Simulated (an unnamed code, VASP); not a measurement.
# Two plane-wave programs on LiTaO3

```
CELL_PARAMETERS angstrom
2.56698 1.48205 4.60543
-2.56698 1.48205 4.60543
0.00000 -2.96409 4.60543
ATOMIC_POSITIONS crystal
Li 0.71677 0.71677 0.71677
Li 0.21677 0.21677 0.21677
Ta 0.00054 0.00054 0.00054
Ta 0.50054 0.50054 0.50054
O 0.77554 0.38568 0.13327
O 0.88568 0.27554 0.63327
O 0.63327 0.88568 0.27554
O 0.27554 0.63327 0.88568
O 0.38568 0.13327 0.77554
O 0.13327 0.77554 0.38568
```

Alike in both runs: task relaxation of cell and atoms; functional PBE; k mesh 6 × 6 × 6; occupations gaussian, width 0.1 eV; no spin polarisation.

```csv
,VASP,unnamed code
version,VASP 6.6.1,unnamed code
potentials or method,"VASP PAW PBE potentials, release 64 (Li_sv, Ta_pv, O), cutoff 750 eV","scalar-relativistic, plane waves, PAW"
valence electrons in the cell,64,68
```

The unnamed code gave:

* gap on the k mesh at the Fermi level, each at its own relaxed structure (eV): 3.79
* relaxed volume (Å³/atom): 10.82
* relaxed length of the cell vector where the two differ most (Å): 5.526

**Question.** Estimate VASP's values.

**Answer.** gap on the k mesh at the Fermi level, each at its own relaxed structure (eV): 3.73; relaxed volume (Å³/atom): 10.81; relaxed length of the cell vector where the two differ most (Å): 5.527.

VASP's potentials hold 64 valence electrons a cell and the unnamed code's 68, so a difference there can come from the potentials and not from the codes. The unnamed code's warnings: structure snapped to symmetry.

Spin-orbit coupling is off throughout.

Time and hardware:

- unnamed code: 158 s of wall time on 1 thread of an Intel Xeon at 2.5 GHz (Skylake/Cascade Lake), started by `dft run input.yaml --threads 1 --pin off --max-ram 2560MiB --backend cpu --events-out ev --progress --plain --runs-dir out`.

Each time is that of a single run on a shared host, so it is rough. The unnamed code's time covers its whole relaxation, of 5 steps. The unnamed code was a development build.
